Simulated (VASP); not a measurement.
La:

```xyz
3
Lattice="4.7600 0.0000 0.0000 0.0000 4.7600 0.0000 0.0000 0.0000 4.7600" Properties=species:S:1:pos:R:3 pbc="T T T"
La    0.0000    2.3800    2.3800
La    2.3800    0.0000    2.3800
La    2.3800    2.3800    0.0000
```

The cell was generated, and may not be a known phase.

```yaml
Program: VASP 6.6.1
Task: relaxation of cell and atoms
Functional: PBE
Potentials_or_basis: VASP PAW PBE potentials, release 64 (La)
Cutoff: 500 eV
k_mesh: 4 × 4 × 4
Occupations: gaussian, width 0.1 eV
Spin: no spin polarisation
```

At the start: pressure 3.7 GPa; volume 35.95 Å³/atom.

**Question.** Where does the relaxation end?

**Answer.** Over 3 steps the energy falls by 65.1 meV/atom and the volume is 42.37 Å³/atom (+17.9 %); space group Pm-3m (No. 221, to 0.1 Å) before and after.

Step by step:
```
step  energy change (eV)  largest force (eV/Å)  pressure (GPa)  volume (Å³)
   1              0.0000                0.0000            3.72       107.85
   2             -0.1833                0.0000            0.81       121.42
   3             -0.1952                0.0000           -0.12       127.12
```

Final structure:
```cif
data_structure
_symmetry_space_group_name_H-M 'P 1'
_symmetry_Int_Tables_number 1
_cell_length_a 5.0281
_cell_length_b 5.0281
_cell_length_c 5.0281
_cell_angle_alpha 90.000
_cell_angle_beta 90.000
_cell_angle_gamma 90.000
_cell_volume 127.12
loop_
_atom_site_label
_atom_site_type_symbol
_atom_site_fract_x
_atom_site_fract_y
_atom_site_fract_z
_atom_site_occupancy
La1 La 0.00000 0.50000 0.50000 1
La2 La 0.50000 0.00000 0.50000 1
La3 La 0.50000 0.50000 0.00000 1
```

Caveat: the volume moved by over 15 % at a fixed basis, so the end points are rough.

Timing: the PBE cell relaxation behind this (3 atoms in its input) took 65 s of wall time on one MPI rank of Intel Xeon 8481C. The command was `mpirun -np 1 vasp_std > vasp.out`. The host was shared with other jobs.
